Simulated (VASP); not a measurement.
Input of a VASP 6.6.1 run:

File POSCAR:

```
FeSi
1.0
    4.4476624440      0.0000000000      0.0000000000
    0.0000000000      4.4476624440      0.0000000000
    0.0000000000      0.0000000000      4.4476624440
Fe Si
4 4
Direct
    0.8639842234      0.6360157766      0.3639842234
    0.6360157766      0.3639842234      0.8639842234
    0.3639842234      0.8639842234      0.6360157766
    0.1360157766      0.1360157766      0.1360157766
    0.1592730395      0.3407269605      0.6592730395
    0.3407269605      0.6592730395      0.1592730395
    0.6592730395      0.1592730395      0.3407269605
    0.8407269605      0.8407269605      0.8407269605
```

Contents of INCAR.step1:

```
PREC     = Accurate       # precision mode
ENCUT    = 600            # plane-wave cutoff, eV
ISMEAR   = -1             # smearing method
SIGMA    = 0.02           # smearing width, eV
LREAL    = F              # projectors in reciprocal space
LASPH    = T              # aspherical terms in the spheres
NELM     = 100            # most SCF steps
GGA      = PE             # functional
ALGO     = Normal         # electronic algorithm
EDIFF    = 1E-4           # SCF threshold, eV
LWAVE    = T              # write WAVECAR
LCHARG   = F              # write CHGCAR
```

Contents of INCAR.step2:

```
PREC     = Accurate       # precision mode
ENCUT    = 600            # plane-wave cutoff, eV
EDIFF    = 1E-7           # SCF threshold, eV
ISMEAR   = -1             # smearing method
SIGMA    = 0.02           # smearing width, eV
LREAL    = F              # projectors in reciprocal space
LASPH    = T              # aspherical terms in the spheres
NELM     = 100            # most SCF steps
ALGO     = Normal         # electronic algorithm
ISIF     = 3              # what is computed and relaxed
LWAVE    = F              # write WAVECAR
LCHARG   = F              # write CHGCAR
METAGGA  = R2SCAN         # meta-GGA
LMIXTAU  = T            
IBRION   = 2              # ionic algorithm
NSW      = 80             # ionic steps
EDIFFG   = -0.005         # ionic threshold
ISTART   = 1
```

File KPOINTS:

```
Automatic mesh
0
Gamma
  6 6 6
```

Potentials or basis: VASP PAW PBE potentials, release 64 (Fe, Si).

Run with:

```bash
$ cat potpaw_PBE.64/Fe/POTCAR potpaw_PBE.64/Si/POTCAR > POTCAR
$ cp INCAR.step1 INCAR
$ mpirun -np 1 vasp_std > vasp.out
$ cp INCAR.step2 INCAR
$ mpirun -np 1 vasp_std > vasp.out
```

**Question.** What does it give for the band gap on the k mesh?

**Answer.** 0.32 eV (least direct gap 0.35 eV).

**Question.** What does it give for the relaxed volume?

**Answer.** 10.68 Å³/atom.

**Question.** Predict the relaxed cell.

**Answer.** a = 4.405 Å, b = 4.405 Å, c = 4.405 Å, α = 90.00°, β = 90.00°, γ = 90.00°.

**Question.** What does it give for the space group after relaxing (to 0.1 Å)?

**Answer.** P2_13 (No. 198).

The path:
| step | energy change (eV) | largest force (eV/Å) | pressure (GPa) | volume (Å³) |
| --- | --- | --- | --- | --- |
| 1 | 0.0000 | 0.0296 | -6.74 | 87.98 |
| 2 | 0.0609 | 0.3033 | 11.21 | 82.22 |
| 3 | -0.0523 | 0.0981 | -0.09 | 85.59 |
| 4 | -0.0523 | 0.1007 | 0.06 | 85.54 |
| 5 | -0.0538 | 0.0472 | 0.08 | 85.48 |
| 6 | -0.0542 | 0.0017 | 0.10 | 85.42 |
| 7 | -0.0542 | 0.0025 | 0.09 | 85.42 |
| 8 | -0.0542 | 0.0022 | -0.14 | 85.50 |
| 9 | -0.0542 | 0.0006 | 0.01 | 85.45 |

Caveat: the PAW data sets were made with another functional, which shifts forces and pressure a little. Spin polarisation is off, so any magnetic state and its effect on volume and gap are missing.

Timing: the r2SCAN cell relaxation behind this (8 atoms in its input) needed 13 min of wall time on one MPI rank of Intel Xeon 6975P-C (Granite Rapids). The host was shared with other jobs, which can slow a run.
